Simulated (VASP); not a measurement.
# LiTaO3 in VASP: notebook

Runs on LiTaO3. Level: revPBE. Tasks: single point.

Everything below comes from runs of VASP 6.6.1. Logs are shortened: lines on timing, memory, paths and dates and some standing lists are left out, and cuts for length are marked.

## (1) The cell of the first run

Symmetry: R3, No. 146, trigonal system. The conventional cell has a = 5.154 Å, b = 5.154 Å, c = 13.921 Å, α = 90.00°, β = 90.00°, γ = 120.00°. Ta (site symmetry 3) has 6 O at 1.91 to 2.08 Å within 2.5 Å. Within 2.5 Å of Ta (site symmetry 3) lie 6 O at 1.91 to 2.08 Å. Within 2.5 Å of O (site symmetry 1) lie 2 Ta at 1.91 to 2.08 Å and 2 Li at 2.02 to 2.32 Å. Within 2.5 Å of O (site symmetry 1) lie 2 Ta at 1.91 to 2.08 Å and 2 Li at 2.04 to 2.38 Å. Within 2.7 Å of Li (site symmetry 3) lie 6 O at 2.04 to 2.32 Å. Li (site symmetry 3) has 6 O at 2.02 to 2.38 Å within 2.7 Å.

## (2) Single point, revPBE (last atom moved by 0.08 Å along z, cell strained by +1.0% along z)

Contents of INCAR:

```
SYSTEM = LiTaO3
GGA = RE
ISMEAR = 0
SIGMA = 0.03
LWAVE = .FALSE.
LCHARG = .FALSE.
ISIF = 2
PREC = Accurate
LASPH = .TRUE.
LREAL = Auto
ALGO = Normal
EDIFF = 1E-6
NELM = 120
GGA_COMPAT = .FALSE.
ENCUT = 650
EFERMI = MIDGAP
KPAR = 8
NBANDS = 50
ROPT = -0.00025 -0.00025 -0.00025
ADDGRID = .FALSE.
```

Contents of KPOINTS:

```
Automatic mesh
0
Gamma
  5 5 5
  0 0 0
```

Contents of POSCAR:

```
LiTaO3
1.0
    2.5770000000      1.4878316437      4.6402766666
   -2.5770000000      1.4878316437      4.6402766666
    0.0000000000     -2.9756632874      4.6402766666
Ta O Li
2 6 2
Direct
    0.4991000000      0.4991000000      0.4991000000
    0.9991000000      0.9991000000      0.9991000000
    0.1363000000      0.7735700000      0.3807300000
    0.7735700000      0.3807300000      0.1363000000
    0.3807300000      0.1363000000      0.7735700000
    0.8807300000      0.2735700000      0.6363000000
    0.6363000000      0.8807300000      0.2735700000
    0.2735700000      0.6363000000      0.8807300000
    0.2192000000      0.2192000000      0.2192000000
    0.7250042500      0.7250042500      0.7250042500
```

Potentials or basis: VASP PAW PBE potentials, release 64 (Ta_pv, O, Li_sv).

Launch:

```bash
cat potpaw_PBE.64/Ta_pv/POTCAR potpaw_PBE.64/O/POTCAR potpaw_PBE.64/Li_sv/POTCAR > POTCAR
mpirun -np 8 vasp_std > vasp.out
```

OUTCAR:

```text
SYSTEM = LiTaO3
   GGA = RE
   ISMEAR = 0
   ISIF = 2
   PREC = Accurate
   LASPH = .TRUE.
   LREAL = Auto
   EDIFF = 1E-6
   NELM = 120
   ENCUT = 650
   EFERMI = MIDGAP

 Found     23 irreducible k-points:

 Following reciprocal coordinates:
            Coordinates               Weight
  0.000000  0.000000  0.000000      1.000000
  0.200000  0.000000  0.000000      6.000000
  0.400000  0.000000 -0.000000      6.000000
  0.200000  0.200000  0.000000      6.000000
  0.400000  0.200000  0.000000      6.000000
 -0.400000  0.000000 -0.200000      6.000000
   k-points           NKPTS =     23   k-points in BZ     NKDIM =     23   number of bands    NBANDS=     50
   number of dos      NEDOS =    301   number of ions     NIONS =     10
   total plane-waves  NPLWV = 110592
   dimension x,y,z NGX =    48 NGY =   48 NGZ =   48
   dimension x,y,z NGXF=    96 NGYF=   96 NGZF=   96
   ions per type =               2   6   2
   NGX,Y,Z   is equivalent  to a cutoff of  14.48, 14.48, 14.48 a.u.
   NGXF,Y,Z  is equivalent  to a cutoff of  28.95, 28.95, 28.95 a.u.
 SYSTEM =  LiTaO3
   PREC   = accura    normal or accurate (medium, high low for compatibility)
   ISTART =      0    job   : 0-new  1-cont  2-samecut
   ICHARG =      2    charge: 1-file 2-atom 10-const
   ISPIN  =      1    spin polarized calculation?
   LNONCOLLINEAR =      F non collinear calculations
   LSORBIT =      F    spin-orbit coupling
   LASPH  =      T    aspherical Exc in radial PAW
   ENCUT  =  650.0 eV  47.77 Ry    6.91 a.u.  11.46 11.46 11.46*2*pi/ulx,y,z
   NELM   =    120;   NELMIN=  2; NELMDL= -5     # of ELM steps
   EDIFF  = 0.1E-05   stopping-criterion for ELM
   LREAL  =      T    real-space projection
   EDIFFG = 0.1E-04   stopping-criterion for IOM
   NSW    =      0    number of steps for IOM
   IBRION =     -1    ionic relax: 0-MD 1-quasi-New 2-CG
   NFREE  =      0    steps in history (QN), initial steepest desc. (CG)
   ISIF   =      2    stress and relaxation
   ISYM   =      2    0-nonsym 1-usesym 2-fastsym
   POTIM  = 0.5000    time-step for ionic-motion
   TEBEG  =    0.0;   TEEND  =   0.0 temperature during run

   SCALEE = 1.0000    scale energy and forces
   PSTRESS=    0.0 pullay stress
   NELECT =      64.0000    total number of electrons
   NUPDOWN=      -1.0000    fix difference up-down
   EMIN   =  10.00;   EMAX   =-10.00  energy-range for DOS
   EFERMI =   0.00;   METHOD = MIDGAP
   ISMEAR =     0;   SIGMA  =   0.03  broadening in eV -4-tet -1-fermi 0-gaus
   EFERMI_NEDOS =   21; number of points for ismear=-14 and -15
   IALGO  =     38    algorithm
   IMIX   =      4    mixing-type and parameters
     AMIX     =   0.40;   BMIX     =  1.00
     AMIX_MAG =   1.60;   BMIX_MAG =  1.00
  volume/ion in A,a.u.               =      10.67        72.04
  Fermi-wavevector in a.u.,A,eV,Ry     =   1.380428  2.608630 25.927004  1.905581
  Thomas-Fermi vector in A             =   2.505306
   LORBIT       =      0    0 simple, 1 ext, 2 COOP (PROOUT), +10 PAW based schemes
   GGA     = RE    functional components
   LHFCALC =     F    Hartree Fock is set to
   AEXX    =    0.0000 exact exchange contribution
   IVDW    =     0    specifies the selected vdW correction
   LEPSILON=     F    determine dielectric tensor
   LRPA    =     F    only Hartree local field effects (RPA)

   CSHIFT  =0.1000    complex shift for real part using Kramers Kronig

   OMEGAMAX=  -1.0    maximum frequency
 non-spin polarized calculation
 Gauss-broadening in eV      SIGMA  =   0.03
  energy-cutoff  :      650.00
  volume of cell :      106.75
 maximum number of plane-waves:      4037
 NGX is ok and might be reduce to    48
   NGX = 23   NGY = 23   NGZ = 23

 number of electron      63.9999998 magnetization

 Free energy of the ion-electron system (eV)
  ---------------------------------------------------
  ext. energy  EPLUGINS =         0.00000000
  ---------------------------------------------------
  free energy    TOTEN  =       -81.15396788 eV

  energy without entropy =      -81.15396788  energy(sigma->0) =      -81.15396788

 E-fermi :   3.7528     XC(G=0): -10.6125

 val. band max:        1.8353486064   @ k =   0.2000   0.2000   0.2000
 cond. band min:       5.6703016584   @ k =   0.0000   0.0000   0.0000
 fundamental gap:      3.8349530520
 Fermi energy:         3.7528251324

 k-point     1 :       0.0000    0.0000    0.0000
  band No.  band energies     occupation
      1     -41.1074      2.00000
      2     -41.0937      2.00000
      3     -31.9184      2.00000
      4     -31.9184      2.00000
      5     -31.8821      2.00000
      6     -31.8088      2.00000
[... 36 lines left out ...]
     43      13.2239      0.00000
     44      13.2239      0.00000

 k-point     2 :       0.2000    0.0000    0.0000
  band No.  band energies     occupation
      1     -41.1074      2.00000
      2     -41.0937      2.00000
      3     -31.9096      2.00000
      4     -31.9087      2.00000
      5     -31.8696      2.00000
      6     -31.8200      2.00000
[... 36 lines left out ...]
     43      13.0350      0.00000
     44      13.0674      0.00000

 k-point     3 :       0.4000    0.0000   -0.0000
  band No.  band energies     occupation
      1     -41.1074      2.00000
      2     -41.0938      2.00000
      3     -31.8859      2.00000
      4     -31.8839      2.00000
      5     -31.8476      2.00000
      6     -31.8453      2.00000
[... 36 lines left out ...]
     43      12.5660      0.00000
     44      12.8684      0.00000

 k-point     4 :       0.2000    0.2000    0.0000
  band No.  band energies     occupation
      1     -41.1074      2.00000
      2     -41.0938      2.00000
      3     -31.9208      2.00000
      4     -31.9056      2.00000
      5     -31.8569      2.00000
      6     -31.8408      2.00000
[... 36 lines left out ...]
     43      12.6887      0.00000
     44      13.1852      0.00000

 k-point     5 :       0.4000    0.2000    0.0000
  band No.  band energies     occupation
      1     -41.1074      2.00000
      2     -41.0938      2.00000
      3     -31.9131      2.00000
      4     -31.8950      2.00000
      5     -31.8778      2.00000
      6     -31.8184      2.00000
[... 36 lines left out ...]
     43      12.6278      0.00000
     44      13.0984      0.00000

 k-point     6 :      -0.4000    0.0000   -0.2000
  band No.  band energies     occupation
      1     -41.1074      2.00000
      2     -41.0938      2.00000
      3     -31.9130      2.00000
      4     -31.8950      2.00000
      5     -31.8778      2.00000
      6     -31.8181      2.00000
[... 36 lines left out ...]
     43      12.6370      0.00000
     44      13.1002      0.00000

 [... further k-points ...]

 [bands above 44 left out]

------------------------ aborting loop because EDIFF is reached ----------------------------------------

  FORCE on cell =-STRESS in cart. coord.  units (eV):
  Direction    XX          YY          ZZ          XY          YZ          ZX
  --------------------------------------------------------------------------------------
  -------------------------------------------------------------------------------------
  Total        4.8041364      4.8041364      3.3884850     -0.0000000      0.0000000      0.0000000
  in kB       72.1045351     72.1045351     50.8572430     -0.0000001      0.0000000      0.0000000
  external PRESSURE =      65.0221044 kB  Pullay stress =       0.0000000 kB

 VOLUME and BASIS-vectors are now :
 -----------------------------------------------------------------------------
  energy-cutoff  :      650.00
  volume of cell :      106.75
      direct lattice vectors                 reciprocal lattice vectors
     2.577000000  1.487831644  4.640276667     0.194024059  0.112019843  0.071834797
    -2.577000000  1.487831644  4.640276667    -0.194024059  0.112019843  0.071834797
     0.000000000 -2.975663287  4.640276667     0.000000000 -0.224039685  0.071834797

 POSITION                                       TOTAL-FORCE (eV/Angst)
 -----------------------------------------------------------------------------------
      0.00000      0.00000      6.94789         0.000000      0.000000      0.388912
      0.00000      0.00000     13.90830         0.000000      0.000000      0.082017
     -1.64224      0.22081      5.98874        -0.165785     -0.129817     -0.008438
      1.01235      1.31182      5.98874        -0.029533      0.208482     -0.008438
      0.62990     -1.53263      5.98874         0.195317     -0.078665     -0.008438
      1.56465     -0.17601      8.30888         0.065010      0.188883     -0.073801
     -0.62990      1.44303      8.30888        -0.196083     -0.038141     -0.073801
     -0.93476     -1.26702      8.30888         0.131073     -0.150742     -0.073801
      0.00000      0.00000      3.05145         0.000000      0.000000     -0.044989
      0.00000      0.00000     10.09266         0.000000      0.000000     -0.179223
 -----------------------------------------------------------------------------------
    total drift:                                0.000000      0.000000     -0.000976

  FREE ENERGIE OF THE ION-ELECTRON SYSTEM (eV)
  ---------------------------------------------------
  free  energy   TOTEN  =       -81.1539678843 eV

  energy  without entropy=      -81.1539678843  energy(sigma->0) =      -81.15396788
```

Run time: 2.3 min. Hardware: 8 MPI ranks of Intel Xeon Platinum 8259CL at 2.50GHz (Skylake/Cascade Lake), shared host; peak memory 0.39 GiB.

What came out:

- Free energy: -81.1540 eV
- Pressure: 6.5 GPa
- Largest force: 0.389 eV/Å
- Band gap on the k mesh: 3.83 eV (least direct gap 3.86 eV)

Forces on the atoms (eV/Å):
```
Ta   0.000  0.000  0.389
Ta   0.000  0.000  0.082
O   -0.166 -0.130 -0.008
O   -0.030  0.208 -0.008
O    0.195 -0.079 -0.008
O    0.065  0.189 -0.074
O   -0.196 -0.038 -0.074
O    0.131 -0.151 -0.074
Li   0.000  0.000 -0.045
Li   0.000  0.000 -0.179
```

Caveat: the cell differs from its parent crystal (last atom moved by 0.08 Å along z, cell strained by +1.0% along z); the cell stands under pressure; the PAW data sets were made with another functional, which shifts forces and pressure a little; spin-orbit coupling is left out, which moves the levels of the heavy elements; an odd mesh through Γ misses points on the zone boundary, where band edges can lie.

## (3) Single point, revPBE (last atom moved by 0.08 Å along z, cell strained by +1.0% along z)

Contents of INCAR:

```
SYSTEM = LiTaO3
GGA = RE
ISMEAR = 0
SIGMA = 0.03
LWAVE = .FALSE.
LCHARG = .FALSE.
ISIF = 2
PREC = Accurate
LASPH = .TRUE.
LREAL = .FALSE.
ALGO = Normal
EDIFF = 1E-8
NELM = 120
GGA_COMPAT = .FALSE.
ENCUT = 1050
EFERMI = MIDGAP
KPAR = 8
NBANDS = 68
ADDGRID = .FALSE.
```

Contents of KPOINTS:

```
Automatic mesh
0
Gamma
  8 8 8
  0 0 0
```

POSCAR is that of step 2.

Potentials or basis: VASP PAW PBE potentials, release 64 (Ta_pv, O, Li_sv).

Launch:

```bash
cat potpaw_PBE.64/Ta_pv/POTCAR potpaw_PBE.64/O/POTCAR potpaw_PBE.64/Li_sv/POTCAR > POTCAR
mpirun -np 8 vasp_std > vasp.out
```

Wall time 11 min (8 MPI ranks of Intel Xeon Platinum 8259CL at 2.50GHz (Skylake/Cascade Lake), shared host); peak memory 1.4 GiB.

Results (log left out):

- Free energy: -81.1699 eV
- Pressure: 6.9 GPa
- Largest force: 0.387 eV/Å
- Band gap on the k mesh: 3.83 eV (least direct gap 3.86 eV)

Forces in eV/Å, atoms in the order of the input:
```
Ta   0.000  0.000  0.387
Ta   0.000  0.000  0.080
O   -0.166 -0.131 -0.008
O   -0.030  0.209 -0.008
O    0.196 -0.079 -0.008
O    0.065  0.189 -0.073
O   -0.196 -0.038 -0.073
O    0.131 -0.151 -0.073
Li   0.000  0.000 -0.045
Li   0.000  0.000 -0.178
```

Stress tensor (GPa, compression positive):
```
7.65 0.00 0.00
0.00 7.65 0.00
0.00 0.00 5.55
```

Levels at points of the mesh, in eV from the valence-band top:
```
           k point  band 30  band 31  band 32  band 33  band 34  band 35
(0.00, 0.00, 0.00)    -0.41    -0.03    -0.03     3.83     3.83     4.22
(0.50, 0.00, 0.00)    -0.37    -0.27    -0.25     4.60     4.61     5.27
(0.50, 0.50, 0.00)    -0.63    -0.46    -0.27     3.90     4.54     5.11
(0.50, 0.50, 0.50)    -0.33    -0.27    -0.27     5.22     5.23     5.44
```

Caveat: the cell differs from its parent crystal (last atom moved by 0.08 Å along z, cell strained by +1.0% along z); the cell stands under pressure; the PAW data sets were made with another functional, which shifts forces and pressure a little; spin-orbit coupling is left out, which moves the levels of the heavy elements.

## (4) Single point, revPBE

This run uses another cell than the first one, of 10.57 Å³/atom.

Contents of INCAR:

```
SYSTEM = LiTaO3
GGA = RE
ISMEAR = 0
SIGMA = 0.03
LWAVE = .FALSE.
LCHARG = .FALSE.
ISIF = 2
PREC = Accurate
LASPH = .TRUE.
LREAL = .FALSE.
ALGO = Normal
EDIFF = 1E-6
NELM = 120
GGA_COMPAT = .FALSE.
ENCUT = 650
EFERMI = MIDGAP
```

Contents of KPOINTS:

```
k-points
0
Gamma
  6 6 6
```

Edit POSCAR of step 3 so:

```diff
@@ -2,5 +2,5 @@
 1.0
-    2.5770000000      1.4878316437      4.6402766666
-   -2.5770000000      1.4878316437      4.6402766666
-    0.0000000000     -2.9756632874      4.6402766666
+    2.5770000000      1.4878316437      4.5943333333
+   -2.5770000000      1.4878316437      4.5943333333
+    0.0000000000     -2.9756632874      4.5943333333
 Ta O Li
@@ -17,2 +17,2 @@
     0.2192000000      0.2192000000      0.2192000000
-    0.7250042500      0.7250042500      0.7250042500
+    0.7192000000      0.7192000000      0.7192000000
```

Launch:

```bash
cat potpaw_PBE.64/Ta_pv/POTCAR potpaw_PBE.64/O/POTCAR potpaw_PBE.64/Li_sv/POTCAR > POTCAR
mpirun -np 1 vasp_std > vasp.out
```

Run time: 3.7 min. Hardware: 1 thread of Intel Xeon Platinum 8259CL at 2.50GHz (Skylake/Cascade Lake), shared host; peak memory 0.41 GiB.

It converged, with:

* Free energy: -81.1120 eV
* Pressure: 8.7 GPa
* Largest force: 0.312 eV/Å
* Band gap on the k mesh: 3.90 eV (least direct gap 3.92 eV)

Forces in eV/Å, atoms in the order of the input:
```
Ta   0.000  0.000  0.244
Ta   0.000  0.000  0.244
O   -0.263 -0.155 -0.065
O   -0.003  0.305 -0.065
O    0.266 -0.150 -0.065
O    0.003  0.305 -0.065
O   -0.266 -0.150 -0.065
O    0.263 -0.155 -0.065
Li   0.000  0.000 -0.050
Li   0.000  0.000 -0.050
```

Stress tensor (GPa, compression positive):
```
8.85 0.00 0.00
0.00 8.85 0.00
0.00 0.00 8.55
```

Levels at points of the mesh, in eV from the valence-band top:
```
           k point  band 29  band 30  band 31  band 32  band 33  band 34  band 35  band 36
(0.00, 0.00, 0.00)    -0.49    -0.37    -0.02    -0.02     3.90     3.90     4.25     5.93
(0.50, 0.00, 0.00)    -0.35    -0.35    -0.25    -0.25     4.68     4.68     5.36     5.36
(0.50, 0.50, 0.00)    -0.87    -0.58    -0.44    -0.25     3.96     4.61     5.19     5.27
(0.50, 0.50, 0.50)    -0.30    -0.30    -0.30    -0.30     5.27     5.27     5.54     5.54
```

Caveat: the cell stands under pressure; the PAW data sets were made with another functional, which shifts forces and pressure a little; spin-orbit coupling is left out, which moves the levels of the heavy elements.

## (5) Summary

```csv
cell,k mesh,cutoff (eV),tolerance level,purpose,start,gap on the mesh (eV),pressure (GPa),largest force (eV/Å)
"a = 5.512 Å, angles 55.7°, 10 atoms, atomic positions A",5 × 5 × 5,650,screening,energy,-,3.83,6.5,0.39
"a = 5.512 Å, angles 55.7°, 10 atoms, atomic positions A",8 × 8 × 8,1050,screening,energy,-,3.83,6.9,0.39
"a = 5.474 Å, angles 56.2°, 10 atoms, atomic positions B",6 × 6 × 6,650,tight,restart,from scratch,3.90,8.7,0.31
```

Alike in all rows: task single point; level revPBE; potentials or basis VASP PAW PBE potentials, release 64 (Ta_pv, O, Li_sv); no spin polarisation; smearing gaussian 0.03 eV.

Caveats: the cell stands under pressure; the PAW data sets were made with another functional, which shifts forces and pressure a little; spin-orbit coupling is left out, which moves the levels of the heavy elements; an odd mesh through Γ misses points on the zone boundary, where band edges can lie (at least some runs).

Absolute energies hang on the potentials; compare differences alone.
